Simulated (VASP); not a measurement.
# CuO2 (Cmcm) in VASP: a series of runs

Aim: see how the results for CuO2 move with the level of theory and the settings. Levels: LDA, PBEsol. Tasks: relaxation of cell and atoms, single point.

All numbers are computed with VASP 6.6.1; they aren't measurements. Logs are shortened: lines on timing, memory, paths and dates and some standing lists are left out, and cuts for length are marked.

## (1) The cell of the first run

Symmetry: Cmcm, No. 63, orthorhombic system. The conventional cell has a = 2.825 Å, b = 10.421 Å, c = 4.343 Å, α = 90.00°, β = 90.00°, γ = 90.00°. Within 2.5 Å of Cu (site symmetry m2m) lie 6 O at 1.86 to 2.22 Å. Within 2.5 Å of O (site symmetry m2m) lie 4 Cu at 1.90 to 2.22 Å and 1 O at 2.47 Å. Within 2.5 Å of O (site symmetry m2m) lie 2 Cu at 1.86 Å and 3 O at 2.42 to 2.47 Å.

## (2) Relaxation of cell and atoms, LDA

The input, INCAR:

```
SYSTEM = CuO2
PREC = Accurate
ENCUT = 800
EDIFF = 1E-7
ISMEAR = -1
SIGMA = 0.05
LREAL = .FALSE.
LASPH = .TRUE.
NELM = 120
ALGO = Normal
ISIF = 3
LWAVE = .FALSE.
LCHARG = .FALSE.
IBRION = 2
NSW = 60
EDIFFG = -0.01
GGA_COMPAT = .FALSE.
NELMIN = 4
KPAR = 8
```

The input, KPOINTS:

```
regular mesh
0
G
  10 10 6
  0 0 0
```

The input, POSCAR:

```
CuO2
1.0
    1.4126150000     -5.2107470000      0.0000000000
    1.4126150000      5.2107470000      0.0000000000
    0.0000000000      0.0000000000      4.3434240000
Cu O
2 4
Direct
    0.1672530000      0.8327470000      0.7500000000
    0.8327470000      0.1672530000      0.2500000000
    0.7889700000      0.2110300000      0.7500000000
    0.2110300000      0.7889700000      0.2500000000
    0.5514860000      0.4485140000      0.7500000000
    0.4485140000      0.5514860000      0.2500000000
```

Potentials or basis: VASP PAW LDA potentials, release 64 (Cu, O).

Run with:

```console
$ cat potpaw_LDA.64/Cu/POTCAR potpaw_LDA.64/O/POTCAR > POTCAR
$ mpirun -np 8 vasp_std > vasp.out
```

OUTCAR:

```text
SYSTEM = CuO2
   PREC = Accurate
   ENCUT = 800
   EDIFF = 1E-7
   ISMEAR = -1
   LREAL = .FALSE.
   LASPH = .TRUE.
   NELM = 120
   ISIF = 3
   IBRION = 2
   NSW = 60
   EDIFFG = -0.01
   NELMIN = 4

 ion  position               nearest neighbor table
   1  0.167  0.833  0.750-   5 1.86   5 1.86   3 1.90   3 1.90   4 2.22   4 2.22
   2  0.833  0.167  0.250-   6 1.86   6 1.86   4 1.90   4 1.90   3 2.22   3 2.22
   3  0.789  0.211  0.750-   1 1.90   1 1.90   2 2.22   2 2.22
   4  0.211  0.789  0.250-   2 1.90   2 1.90   1 2.22   1 2.22
   5  0.551  0.449  0.750-   1 1.86   1 1.86
   6  0.449  0.551  0.250-   2 1.86   2 1.86

  LATTYP: Found a base centered orthorhombic cell.
 ALAT       =     2.8252300000
 B/A-ratio  =     3.6887241039
 C/A-ratio  =     1.5373700548

  Lattice vectors:

 A1 = (   1.4126150000,  -5.2107470000,   0.0000000000)
 A2 = (   1.4126150000,   5.2107470000,   0.0000000000)
 A3 = (   0.0000000000,   0.0000000000,   4.3434240000)

Analysis of symmetry for initial positions (statically):
=====================================================================
 Subroutine PRICEL returns:
 Original cell was already a primitive cell.

 Routine SETGRP: Setting up the symmetry group for a
 base centered orthorhombic supercell.

 Subroutine GETGRP returns: Found  8 space group operations
 (whereof  4 operations were pure point group operations)
 out of a pool of  8 trial point group operations.

The static configuration has the point symmetry C_2h.
 The point group associated with its full space group is D_2h.

Analysis of symmetry for dynamics (positions and initial velocities):
=====================================================================
 Subroutine PRICEL returns:
 Original cell was already a primitive cell.

 Routine SETGRP: Setting up the symmetry group for a
 base centered orthorhombic supercell.

 Subroutine GETGRP returns: Found  8 space group operations
 (whereof  4 operations were pure point group operations)
 out of a pool of  8 trial point group operations.

The dynamic configuration has the point symmetry C_2h.
 The point group associated with its full space group is D_2h.

 Subroutine INISYM returns: Found  8 space group operations
 (whereof  4 operations are pure point group operations),
 and found     1 'primitive' translations

----------------------------------------------------------------------------------------

                                     Primitive cell

  volume of cell :      63.9420

  direct lattice vectors                    reciprocal lattice vectors
     1.412615000 -5.210747000  0.000000000     0.353953483 -0.095955532  0.000000000
     1.412615000  5.210747000  0.000000000     0.353953483  0.095955532  0.000000000
     0.000000000  0.000000000  4.343424000     0.000000000  0.000000000  0.230233106

  length of vectors
[... 91 lines left out ...]
   LREAL  =      F    real-space projection
   EDIFFG = -.1E-01   stopping-criterion for IOM
   NSW    =     60    number of steps for IOM
   IBRION =      2    ionic relax: 0-MD 1-quasi-New 2-CG
   NFREE  =      1    steps in history (QN), initial steepest desc. (CG)
   ISIF   =      3    stress and relaxation
   ISYM   =      2    0-nonsym 1-usesym 2-fastsym
   POTIM  = 0.5000    time-step for ionic-motion
   TEBEG  =    0.0;   TEEND  =   0.0 temperature during run
   PSTRESS=    0.0 pullay stress
   NELECT =      46.0000    total number of electrons
   NUPDOWN=      -1.0000    fix difference up-down
   EMIN   =  10.00;   EMAX   =-10.00  energy-range for DOS
   EFERMI =   0.00;   METHOD = LEGACY
   ISMEAR =    -1;   SIGMA  =   0.05  broadening in eV -4-tet -1-fermi 0-gaus
   EFERMI_NEDOS =   21; number of points for ismear=-14 and -15
   IALGO  =     38    algorithm
   IMIX   =      4    mixing-type and parameters
     AMIX     =   0.40;   BMIX     =  1.00
     AMIX_MAG =   1.60;   BMIX_MAG =  1.00
  volume/ion in A,a.u.               =      10.66        71.92
  Fermi-wavevector in a.u.,A,eV,Ry     =   1.466894  2.772028 29.276722  2.151778
  Thomas-Fermi vector in A             =   2.582577
   LORBIT       =      0    0 simple, 1 ext, 2 COOP (PROOUT), +10 PAW based schemes
   GGA     = CA    functional components
   LHFCALC =     F    Hartree Fock is set to
   AEXX    =    0.0000 exact exchange contribution
   IVDW    =     0    specifies the selected vdW correction
   LEPSILON=     F    determine dielectric tensor
   LRPA    =     F    only Hartree local field effects (RPA)
 conjugate gradient relaxation of ions
 non-spin polarized calculation
  energy-cutoff  :      800.00
  volume of cell :       63.94
 maximum number of plane-waves:      3316
 NGX is ok and might be reduce to    50

--------------------------------------- Ionic step        1  -------------------------------------------

 number of electron      46.0000006 magnetization

 Free energy of the ion-electron system (eV)
  ---------------------------------------------------
  ext. energy  EPLUGINS =         0.00000000
  ---------------------------------------------------
  free energy    TOTEN  =       -32.25039983 eV

  energy without entropy =      -32.21166541  energy(sigma->0) =      -32.23103262

 E-fermi :   2.2473     XC(G=0): -11.5642

 val. band max:        2.2452339969   @ k =  -0.4000   0.4000   0.3333
 cond. band min:       2.2519486961   @ k =  -0.2000   0.2000   0.1667
 fundamental gap:      0.0067146992
 Fermi energy:         2.2473249422

 k-point     1 :       0.0000    0.0000    0.0000
  band No.  band energies     occupation
      1     -16.6673      2.00000
      2     -15.1034      2.00000
      3     -14.9433      2.00000
      4     -14.2815      2.00000
      5      -3.8901      2.00000
      6      -3.7136      2.00000
[... 824 lines left out ...]
  FREE ENERGIE OF THE ION-ELECTRON SYSTEM (eV)
  ---------------------------------------------------
  free  energy   TOTEN  =       -32.4667371536 eV

  energy  without entropy=      -32.4296714798  energy(sigma->0) =      -32.44820432

[... ionic steps 4 to 18 ...]

--------------------------------------- Ionic step       19  -------------------------------------------

 number of electron      46.0000001 magnetization

------------------------ aborting loop because EDIFF is reached ----------------------------------------
[... 75 lines left out ...]
--------------------------------------- Ionic step       21  -------------------------------------------

 number of electron      46.0000001 magnetization

 Free energy of the ion-electron system (eV)
  ---------------------------------------------------
  ext. energy  EPLUGINS =         0.00000000
  ---------------------------------------------------
  free energy    TOTEN  =       -32.79648499 eV

  energy without entropy =      -32.75481476  energy(sigma->0) =      -32.77564988

 E-fermi :   4.8877     XC(G=0): -12.7578

 val. band max:        4.8868136334   @ k =   0.4000   0.0000   0.0000
 cond. band min:       4.8890260026   @ k =   0.3000   0.3000   0.0000
 fundamental gap:      0.0022123691
 Fermi energy:         4.8877379085

 k-point     1 :       0.0000    0.0000    0.0000
  band No.  band energies     occupation
      1     -15.5360      2.00000
      2     -13.9341      2.00000
      3     -12.5365      2.00000
      4     -11.1591      2.00000
      5      -2.3251      2.00000
      6      -2.0005      2.00000
[... 744 lines left out ...]
  FREE ENERGIE OF THE ION-ELECTRON SYSTEM (eV)
  ---------------------------------------------------
  free  energy   TOTEN  =       -32.7964849920 eV

  energy  without entropy=      -32.7548147588  energy(sigma->0) =      -32.77564988

 reached required accuracy - stopping structural energy minimisation
```

CONTCAR:

```text
CuO2
   1.00000000000000
     1.4640310380304626   -4.9137886580121659   -0.0000000000000000
     1.4640310380304626    4.9137886580121659    0.0000000000000000
     0.0000000000000000    0.0000000000000000    3.6782297834025077
  Cu              O
     2     4
Direct
     0.1560974455636688    0.8439025544363316    0.7500000000000000
     0.8439025544363316    0.1560974455636688    0.2500000000000000
     0.7940347969476295    0.2059652030523702    0.7500000000000000
     0.2059652030523702    0.7940347969476295    0.2500000000000000
     0.5278917163049872    0.4721082836950132    0.7500000000000000
     0.4721082836950132    0.5278917163049871    0.2500000000000000

  0.00000000E+00  0.00000000E+00  0.00000000E+00
  0.00000000E+00  0.00000000E+00  0.00000000E+00
  0.00000000E+00  0.00000000E+00  0.00000000E+00
  0.00000000E+00  0.00000000E+00  0.00000000E+00
  0.00000000E+00  0.00000000E+00  0.00000000E+00
  0.00000000E+00  0.00000000E+00  0.00000000E+00
```

Wall time 20 min (8 MPI ranks of Intel Xeon Platinum 8488C (Sapphire Rapids), shared host); peak memory 0.54 GiB.

Results:

| Property | Result |
| --- | --- |
| Free energy | -32.7965 eV |
| Relaxed volume | 8.82 Å³/atom |
| Relaxed cell | a = 5.127 Å, b = 5.127 Å, c = 3.678 Å, α = 90.00°, β = 90.00°, γ = 146.82° |
| Space group after relaxing (to 0.1 Å) | Cmcm (No. 63) |
| Energy gained by relaxing | 91.0 meV/atom |
| Ionic steps | 21 |
| Pressure after relaxing | 0.0 GPa |
| Largest force after relaxing | 0.005 eV/Å |
| Band gap on the k mesh | zero (bands 23 and 24 overlap by 0.91 eV) |

Forces on the atoms (eV/Å):
```
Cu   0.000 -0.005  0.000
Cu   0.000  0.005  0.000
O    0.000  0.001  0.000
O    0.000 -0.001  0.000
O    0.000  0.003  0.000
O    0.000 -0.003  0.000
```

Step by step:
| step | energy change (eV) | largest force (eV/Å) | pressure (GPa) | volume (Å³) |
| --- | --- | --- | --- | --- |
| 1 | 0.0000 | 0.6944 | -13.81 | 63.94 |
| 2 | 0.0275 | 1.6515 | 16.94 | 55.81 |
| 3 | -0.2163 | 0.4272 | -1.20 | 59.75 |
| 4 | -0.2164 | 0.4486 | -0.90 | 59.67 |
| 5 | -0.2573 | 0.3369 | -0.68 | 58.73 |
| 6 | -0.3259 | 0.5087 | 1.86 | 55.91 |
| 7 | -0.3318 | 0.6809 | 4.17 | 54.63 |
| 8 | -0.3588 | 0.5410 | 2.77 | 54.56 |
| 9 | -0.4190 | 0.3619 | -0.56 | 54.33 |
| 10 | -0.4851 | 0.6078 | -4.31 | 53.79 |
| 11 | -0.4963 | 0.5903 | -1.94 | 53.00 |
| 12 | -0.4977 | 0.5922 | -2.54 | 53.19 |
| 13 | -0.5149 | 0.4825 | -1.06 | 52.93 |
| 14 | -0.5289 | 0.2120 | 2.47 | 52.36 |
| 15 | -0.5376 | 0.1231 | 1.47 | 52.66 |
| 16 | -0.5419 | 0.1780 | 0.09 | 53.09 |
| 17 | -0.5438 | 0.0876 | -0.27 | 53.12 |
| 18 | -0.5448 | 0.0667 | -0.72 | 53.16 |
| 19 | -0.5458 | 0.0520 | 0.04 | 52.94 |
| 20 | -0.5458 | 0.0480 | 0.20 | 52.89 |
| 21 | -0.5461 | 0.0053 | 0.01 | 52.92 |

Final structure:
```xyz
6
Lattice="1.4640 -4.9138 0.0000 1.4640 4.9138 0.0000 0.0000 0.0000 3.6782" Properties=species:S:1:pos:R:3 pbc="T T T"
Cu    1.4640    3.3797    2.7587
Cu    1.4640   -3.3797    0.9196
O     1.4640   -2.8896    2.7587
O     1.4640    2.8896    0.9196
O     1.4640   -0.2741    2.7587
O     1.4640    0.2741    0.9196
```

Caveat: the volume moved by over 15 % at a fixed basis, so the end points are rough; semilocal functionals often make such compounds metallic where correlation or magnetic order opens a gap, which also shifts bond lengths.

(Continued in part 2 of 2.)
